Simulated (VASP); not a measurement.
Here is a VASP 6.6.1 calculation.

INCAR

```
SYSTEM = GaBiSe3
PREC = Accurate
ENCUT = 500
EDIFF = 1E-7
ISMEAR = 0
SIGMA = 0.15
LREAL = .False.
LASPH = .True.
NELM = 120
ALGO = Normal
ISIF = 3
LWAVE = .False.
LCHARG = .False.
GGA = PE
IBRION = 2
NSW = 36
EDIFFG = -0.08
GGA_COMPAT = .False.
NELMIN = 4
```

File KPOINTS:

```
Automatic mesh
0
Gamma
  3 3 3
  0 0 0
```

POSCAR

```
GaBiSe3
1.0
    4.7736101600      0.0000000000      0.0000000000
    0.0000000000      4.7736101600      0.0000000000
    0.0000000000      0.0000000000      4.7736101600
Ga Bi Se
1 1 3
Direct
    0.0000000000      0.0000000000      0.0000000000
    0.5000000000      0.5000000000      0.5000000000
    0.0000000000      0.0000000000      0.5000000000
    0.0000000000      0.5000000000      0.0000000000
    0.5000000000      0.0000000000      0.0000000000
```

Potentials or basis: VASP PAW PBE potentials, release 64 (Ga_d, Bi_d, Se).

Run with:

```bash
$ cat potpaw_PBE.64/Ga_d/POTCAR potpaw_PBE.64/Bi_d/POTCAR potpaw_PBE.64/Se/POTCAR > POTCAR
$ mpirun -np 1 vasp_std > vasp.out
```

Q: Estimate the relaxed cell.

A: a = 5.013 Å, b = 5.013 Å, c = 5.013 Å, α = 90.00°, β = 90.00°, γ = 90.00°.

Q: Estimate the band gap on the k mesh.

A: Zero (bands 23 and 24 overlap by 1.01 eV).

Q: What does it give for the space group after relaxing (to 0.1 Å)?

A: Pm-3m (No. 221).

Final structure:
```
Ga Bi Se
1.0
     5.01253    0.00000    0.00000
     0.00000    5.01253    0.00000
     0.00000    0.00000    5.01253
Ga Bi Se
1 1 3
Cartesian
  0.0000 0.0000 0.0000
  2.5063 2.5063 2.5063
  0.0000 0.0000 2.5063
  0.0000 2.5063 0.0000
  2.5063 0.0000 0.0000
```

Caveat: the k points lie up to 0.42 Å⁻¹ apart in the final cell, too coarse for converged energies and pressures of a metal; spin-orbit coupling is left out, which moves the levels of the heavy elements.

Run time: the PBE cell relaxation behind this (5 atoms in its input) took 46 s of wall time on one MPI rank of Intel Xeon (Emerald Rapids). The host was shared with other jobs.
